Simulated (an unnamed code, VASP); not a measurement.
**P in VASP and in the unnamed code**

The input POSCAR:

```
P
1.0
    1.6141062751     -5.3534750391      0.0000000000
    1.6141062751      5.3534750391      0.0000000000
    0.0000000000      0.0000000000      4.4508823070
P
4
Direct
    0.9041431300      0.0958568700      0.5888151700
    0.0958568700      0.9041431300      0.4111848300
    0.5958568700      0.4041431300      0.0888151700
    0.4041431300      0.5958568700      0.9111848300
```

INCAR.step1

```
SYSTEM = P
PREC = Accurate ; ENCUT = 520
ISMEAR = -1 ; SIGMA = 0.05
LREAL = .FALSE. ; LASPH = .TRUE.
NELM = 100 ; NBANDS = 18
GGA = PE ; ALGO = Normal
EDIFF = 1E-4 ; LWAVE = .TRUE.
LCHARG = .FALSE.
```

Contents of INCAR.step2:

```
SYSTEM = P
PREC = Accurate ; ENCUT = 520
EDIFF = 1E-7 ; ISMEAR = -1
SIGMA = 0.05 ; LREAL = .FALSE.
LASPH = .TRUE. ; NELM = 100
ALGO = Normal ; ISIF = 2
LWAVE = .FALSE. ; LCHARG = .TRUE.
METAGGA = R2SCAN ; LMIXTAU = .TRUE.
LELF = .TRUE. ; LVHAR = .TRUE.
NBANDS = 18 ; ISTART = 1
```

File KPOINTS:

```
Automatic mesh
0
G
  8 8 6
  0 0 0
```

The input input.yaml:

```yaml
crystal:
  lattice:
    - [1.6141062751, -5.3534750391, 0.0]
    - [1.6141062751, 5.3534750391, 0.0]
    - [0.0, 0.0, 4.450882307]
  atoms:
    - { symbol: P, position: [0.90414313, 0.09585687, 0.58881517] }
    - { symbol: P, position: [0.09585687, 0.90414313, 0.41118483] }
    - { symbol: P, position: [0.59585687, 0.40414313, 0.08881517] }
    - { symbol: P, position: [0.40414313, 0.59585687, 0.91118483] }
hamiltonian:
  xc: r2scan
  pseudopotentials: { kind: paw }
kpoints:
  mp_grid: { grid: [8, 8, 6] }
scf:
  occupations: { method: fermi_dirac, width: 0.05 }
output:
  forces: true
  stress: true
  eigenvalues: true
  write_density: true
  write_potential: true
  elf: true
  volumetric_format: npy
```

Alike in both runs: task single point; functional r2SCAN; k mesh 8 × 8 × 6; occupations fermi-dirac, width 0.05 eV; no spin polarisation.

|  | VASP | unnamed code |
| --- | --- | --- |
| version | VASP 6.6.1 | unnamed code |
| potentials or method | VASP PAW PBE potentials, release 64 (P) | unnamed-code PAW |
| plane-wave cutoff (eV) | 520 | 500 |
| valence electrons in the cell | 20 | 20 |

```csv
,VASP,unnamed code,unnamed code less VASP
gap on the k mesh at the Fermi level (eV),0.16,0.15,-0.017
least direct gap on the mesh (eV),0.16,0.15,-0.017
pressure (GPa),5.5,6.3,+0.79
"traceless stress, the component that is largest in VASP (GPa)",1.43,1.49,+0.067
rms of the force components (eV/Å),0.314,0.380,+0.0661
```

VASP's potentials were made for PBE, not for r2SCAN. Atom by atom the forces differ by 0.068 eV/Å (rms over components). With one functional, cell and mesh, what is left measures potentials, basis and numerics.

Cost of the runs:

|  | VASP | unnamed code |
| --- | --- | --- |
| wall time | not given | 11 s |
| run on | 1 core | 2 threads |
| processor | AMD EPYC 9R45 (Zen 5) | Arm Neoverse V1 |
| launch command | `mpirun -np 1 vasp_std > vasp.out` | `dft run input.yaml --threads 2 --pin off --max-ram 5632MiB --backend cpu --events-out ev --progress --plain --runs-dir out` |

Each time is that of a single run on a host shared with other jobs, which can slow it. A time includes anything else that the run computed. The unnamed code was a development build. These times show the scale of the cost.
